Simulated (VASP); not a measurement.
# B2N (P-6m2) in VASP: relaxation of cell and atoms with PBE

Aim: the relaxation of cell and atoms of B2N with PBE.

Program: VASP 6.6.1. These are calculated values, not measurements. Logs are shortened: lines on timing, memory, paths and dates and some standing lists are left out, and cuts for length are marked.

## 1. The cell of the first run

It takes space group P-6m2 (No. 187, hexagonal). The conventional cell has a = 2.550 Å, b = 2.550 Å, c = 4.370 Å, α = 90.00°, β = 90.00°, γ = 120.00°. Within 2.0 Å of B (site symmetry -6m2) lie 3 N at 1.47 Å. B (site symmetry -6m2) has 12 B at 2.55 to 2.63 Å and 6 N at 2.63 Å within 3.4 Å. N (site symmetry -6m2) has 3 B at 1.47 Å within 2.0 Å.

## 2. Relaxation of cell and atoms, PBE

The input, INCAR:

```
  PREC = Accurate
  ENCUT = 600
  EDIFF = 1E-7
  ISMEAR = 0
  SIGMA = 0.2
  LREAL = F
  LASPH = T
  NELM = 120
  ALGO = Normal
  ISIF = 3
  LWAVE = F
  LCHARG = F
  GGA = PE
  IBRION = 2
  NSW = 36
  EDIFFG = -0.08
  GGA_COMPAT = F
  NELMIN = 4
```

The input, KPOINTS:

```
regular mesh
0
Gamma
  9 9 5
```

The input, POSCAR:

```
B2N
1.0
    2.5500000000      0.0000000000      0.0000000000
   -1.2750000000      2.2083647800      0.0000000000
    0.0000000000      0.0000000000      4.3700000000
B N
2 1
Direct
    0.6666666700      0.3333333300      0.5000000000
    0.3333333300      0.6666666700      0.0000000000
    0.0000000000      0.0000000000      0.5000000000
```

Potentials or basis: VASP PAW PBE potentials, release 64 (B, N).

Run with:

```sh
$ cat potpaw_PBE.64/B/POTCAR potpaw_PBE.64/N/POTCAR > POTCAR
$ mpirun -np 1 vasp_std > vasp.out
```

OUTCAR:

```text
PREC = Accurate
   ENCUT = 600
   EDIFF = 1E-7
   ISMEAR = 0
   LREAL = F
   LASPH = T
   NELM = 120
   ISIF = 3
   GGA = PE
   IBRION = 2
   NSW = 36
   EDIFFG = -0.08
   NELMIN = 4

 ion  position               nearest neighbor table
   1  0.667  0.333  0.500-   3 1.47   3 1.47   3 1.47
   2  0.333  0.667  0.000-
   3  0.000  0.000  0.500-   1 1.47   1 1.47   1 1.47

  LATTYP: Found a hexagonal cell.
 ALAT       =     2.5500000000
 C/A-ratio  =     1.7137254902

  Lattice vectors:

 A1 = (   2.5500000000,   0.0000000000,   0.0000000000)
 A2 = (  -1.2750000000,   2.2083647800,   0.0000000000)
 A3 = (   0.0000000000,   0.0000000000,   4.3700000000)

Analysis of symmetry for initial positions (statically):
=====================================================================
 Subroutine PRICEL returns:
 Original cell was already a primitive cell.

 Routine SETGRP: Setting up the symmetry group for a
 hexagonal supercell.

 Subroutine GETGRP returns: Found 12 space group operations
 (whereof 12 operations were pure point group operations)
 out of a pool of 24 trial point group operations.

The static configuration has the point symmetry D_3h.

Analysis of symmetry for dynamics (positions and initial velocities):
=====================================================================
 Subroutine PRICEL returns:
 Original cell was already a primitive cell.

 Routine SETGRP: Setting up the symmetry group for a
 hexagonal supercell.

 Subroutine GETGRP returns: Found 12 space group operations
 (whereof 12 operations were pure point group operations)
 out of a pool of 24 trial point group operations.

The dynamic configuration has the point symmetry D_3h.

 Subroutine INISYM returns: Found 12 space group operations
 (whereof 12 operations are pure point group operations),
 and found     1 'primitive' translations

----------------------------------------------------------------------------------------

                                     Primitive cell

  volume of cell :      24.6089

  direct lattice vectors                    reciprocal lattice vectors
     2.550000000  0.000000000  0.000000000     0.392156863  0.226411870  0.000000000
    -1.275000000  2.208364780  0.000000000     0.000000000  0.452823740  0.000000000
     0.000000000  0.000000000  4.370000000     0.000000000  0.000000000  0.228832952

  length of vectors
     2.550000000  2.550000000  4.370000000     0.452823741  0.452823740  0.228832952

  position of ions in fractional coordinates (direct lattice)
     0.666666670  0.333333330  0.500000000
     0.333333330  0.666666670  0.000000000
     0.000000000  0.000000000  0.500000000

  ion indices of the primitive-cell ions
   primitive index   ion index
                 1           1
                 2           2
                 3           3

----------------------------------------------------------------------------------------

 KPOINTS: regular mesh

Automatic generation of k-mesh.
 Grid dimensions read from file:
 generate k-points for:    9    9    5

 Generating k-lattice:

  Cartesian coordinates                     Fractional coordinates (reciprocal lattice)
     0.043572985  0.025156874  0.000000000     0.111111111  0.000000000  0.000000000
     0.000000000  0.050313749  0.000000000     0.000000000  0.111111111  0.000000000
     0.000000000  0.000000000  0.045766590     0.000000000  0.000000000  0.200000000

  Length of vectors
     0.050313749  0.050313749  0.045766590

  Shift w.r.t. Gamma in fractional coordinates (k-lattice)
     0.000000000  0.000000000  0.000000000

 Subroutine IBZKPT returns following result:
 ===========================================

 Found     36 irreducible k-points:

 Following reciprocal coordinates:
            Coordinates               Weight
  0.000000  0.000000  0.000000      1.000000
  0.111111  0.000000  0.000000      6.000000
  0.222222  0.000000  0.000000      6.000000
  0.333333 -0.000000  0.000000      6.000000
  0.444444  0.000000  0.000000      6.000000
  0.111111  0.111111  0.000000      6.000000
[... 16 lines left out ...]
  0.333333  0.222222  0.200000     24.000000
  0.333333  0.333333  0.200000      4.000000
 [... further k-points ...]
   k-points           NKPTS =     36   k-points in BZ     NKDIM =     36   number of bands    NBANDS=      9
   number of dos      NEDOS =    301   number of ions     NIONS =      3
   total plane-waves  NPLWV =  14400
   dimension x,y,z NGX =    20 NGY =   20 NGZ =   36
   dimension x,y,z NGXF=    40 NGYF=   40 NGZF=   72
   ions per type =               2   1
   NGX,Y,Z   is equivalent  to a cutoff of  13.04, 13.04, 13.70 a.u.
   NGXF,Y,Z  is equivalent  to a cutoff of  26.08, 26.08, 27.39 a.u.
 SYSTEM =  unknown system
   PREC   = accura    normal or accurate (medium, high low for compatibility)
   ISTART =      0    job   : 0-new  1-cont  2-samecut
   ICHARG =      2    charge: 1-file 2-atom 10-const
   ISPIN  =      1    spin polarized calculation?
   LNONCOLLINEAR =      F non collinear calculations
   LSORBIT =      F    spin-orbit coupling
   LASPH  =      T    aspherical Exc in radial PAW
   ENCUT  =  600.0 eV  44.10 Ry    6.64 a.u.   5.09  5.09  8.73*2*pi/ulx,y,z
   NELM   =    120;   NELMIN=  4; NELMDL= -5     # of ELM steps
   EDIFF  = 0.1E-06   stopping-criterion for ELM
   LREAL  =      F    real-space projection
   EDIFFG = -.8E-01   stopping-criterion for IOM
   NSW    =     36    number of steps for IOM
   IBRION =      2    ionic relax: 0-MD 1-quasi-New 2-CG
   NFREE  =      1    steps in history (QN), initial steepest desc. (CG)
   ISIF   =      3    stress and relaxation
   ISYM   =      2    0-nonsym 1-usesym 2-fastsym
   POTIM  = 0.5000    time-step for ionic-motion
   TEBEG  =    0.0;   TEEND  =   0.0 temperature during run
   PSTRESS=    0.0 pullay stress
   NELECT =      11.0000    total number of electrons
   NUPDOWN=      -1.0000    fix difference up-down
   EMIN   =  10.00;   EMAX   =-10.00  energy-range for DOS
   EFERMI =   0.00;   METHOD = LEGACY
   ISMEAR =     0;   SIGMA  =   0.20  broadening in eV -4-tet -1-fermi 0-gaus
   EFERMI_NEDOS =   21; number of points for ismear=-14 and -15
   IALGO  =     38    algorithm
   IMIX   =      4    mixing-type and parameters
     AMIX     =   0.40;   BMIX     =  1.00
     AMIX_MAG =   1.60;   BMIX_MAG =  1.00
  volume/ion in A,a.u.               =       8.20        55.36
  Fermi-wavevector in a.u.,A,eV,Ry     =   1.251723  2.365414 21.317752  1.566811
  Thomas-Fermi vector in A             =   2.385657
   LORBIT       =      0    0 simple, 1 ext, 2 COOP (PROOUT), +10 PAW based schemes
   GGA     = PE    functional components
   LHFCALC =     F    Hartree Fock is set to
   AEXX    =    0.0000 exact exchange contribution
   IVDW    =     0    specifies the selected vdW correction
   LEPSILON=     F    determine dielectric tensor
   LRPA    =     F    only Hartree local field effects (RPA)
 conjugate gradient relaxation of ions
 non-spin polarized calculation
 Gauss-broadening in eV      SIGMA  =   0.20
  energy-cutoff  :      600.00
  volume of cell :       24.61
 maximum number of plane-waves:       837
   NGX = 11   NGY = 11   NGZ = 17

--------------------------------------- Ionic step        1  -------------------------------------------

 number of electron      10.9999999 magnetization

 Free energy of the ion-electron system (eV)
  ---------------------------------------------------
  ext. energy  EPLUGINS =         0.00000000
  ---------------------------------------------------
  free energy    TOTEN  =       -19.74373396 eV

  energy without entropy =      -19.73474203  energy(sigma->0) =      -19.73923800

------------------------ aborting loop because EDIFF is reached ----------------------------------------

  FORCE on cell =-STRESS in cart. coord.  units (eV):
  Direction    XX          YY          ZZ          XY          YZ          ZX
  --------------------------------------------------------------------------------------
  -------------------------------------------------------------------------------------
  Total       -3.0911372     -3.0911372      4.9976895      0.0000000      0.0000000      0.0000000
  in kB     -201.2502531   -201.2502532    325.3774284      0.0000000      0.0000000      0.0000000
  external PRESSURE =     -25.7076927 kB  Pullay stress =       0.0000000 kB
[... 133 lines left out ...]
  energy  without entropy=      -20.4185551649  energy(sigma->0) =      -20.42413220

--------------------------------------- Ionic step        5  -------------------------------------------

 number of electron      10.9999999 magnetization

 E-fermi :   3.1089     XC(G=0): -10.0003

 val. band max:        2.9986309284   @ k =   0.3333   0.2222   0.0000
 cond. band min:       3.2183548446   @ k =   0.2222   0.0000   0.2000
 fundamental gap:      0.2197239162
 Fermi energy:         3.1088857814

 k-point     1 :       0.0000    0.0000    0.0000
  band No.  band energies     occupation
      1     -16.5934      2.00000
      2      -6.2542      2.00000
      3      -4.4584      2.00000
      4       0.4160      2.00000
      5       0.4160      2.00000
      6       2.3860      2.00000
      7       9.5855      0.00000
      8      12.7541      0.00000
      9      12.7541      0.00000
[... 384 lines left out ...]
  energy  without entropy=      -20.6652312838  energy(sigma->0) =      -20.67176184

--------------------------------------- Ionic step        8  -------------------------------------------

 number of electron      10.9999999 magnetization

 Free energy of the ion-electron system (eV)
  ---------------------------------------------------
  ext. energy  EPLUGINS =         0.00000000
  ---------------------------------------------------
  free energy    TOTEN  =       -20.67906245 eV

  energy without entropy =      -20.66504875  energy(sigma->0) =      -20.67205560

 E-fermi :   3.0795     XC(G=0):  -9.9822

 val. band max:        2.9492881463   @ k =   0.3333   0.2222   0.0000
 cond. band min:       3.2287418345   @ k =   0.2222   0.0000   0.2000
 fundamental gap:      0.2794536882
 Fermi energy:         3.0795390807

 k-point     1 :       0.0000    0.0000    0.0000
  band No.  band energies     occupation
      1     -16.5671      2.00000
      2      -6.2105      2.00000
      3      -4.4452      2.00000
      4       0.3379      2.00000
      5       0.3379      2.00000
      6       2.4236      2.00000
      7       9.5782      0.00000
      8      12.6027      0.00000
      9      12.6027      0.00000
[... 306 lines left out ...]
  FREE ENERGIE OF THE ION-ELECTRON SYSTEM (eV)
  ---------------------------------------------------
  free  energy   TOTEN  =       -20.6790624540 eV

  energy  without entropy=      -20.6650487480  energy(sigma->0) =      -20.67205560

 reached required accuracy - stopping structural energy minimisation
```

It took 41 s on 1 thread of Intel Xeon (Emerald Rapids), shared host; peak memory 0.14 GiB.

Results:

* Free energy: -20.6791 eV
* Relaxed volume: 10.36 Å³/atom
* Relaxed cell: a = 2.440 Å, b = 2.440 Å, c = 6.026 Å, α = 90.00°, β = 90.00°, γ = 120.00°
* Space group after relaxing (to 0.1 Å): P-6m2 (No. 187)
* Energy gained by relaxing: 311.8 meV/atom
* Ionic steps: 8
* Pressure after relaxing: 0.1 GPa
* Band gap on the k mesh: zero (an odd number of electrons rules out a gap without spin polarisation)

The path:
```
step  energy change (eV)  largest force (eV/Å)  pressure (GPa)  volume (Å³)
   1              0.0000                0.0000           -2.57        24.61
   2             -0.4107                0.0000           19.44        24.01
   3             -0.4094                0.0000           25.39        23.85
   4             -0.6860                0.0000           15.97        25.98
   5             -0.9325                0.0000            2.16        30.86
   6             -0.9327                0.0000            1.84        31.00
   7             -0.9346                0.0000           -0.79        31.12
   8             -0.9353                0.0000            0.13        31.08
```

Final structure:
```xyz
3
Lattice="2.4402 0.0000 0.0000 -1.2201 2.1133 0.0000 0.0000 0.0000 6.0261" Properties=species:S:1:pos:R:3 pbc="T T T"
B     1.2201    0.7044    3.0131
B     0.0000    1.4089    0.0000
N     0.0000    0.0000    3.0131
```

Caveat: the volume moved by over 15 % at a fixed basis, so the end points are rough; this functional lacks dispersion, which binds layers or chains, so the pressure and a relaxed spacing across them are unreliable; an odd number of electrons without spin polarisation forces a metal; a magnetic or distorted state may lie lower.

The gap in the log of VASP goes by the Fermi energy; the results here count the filled bands.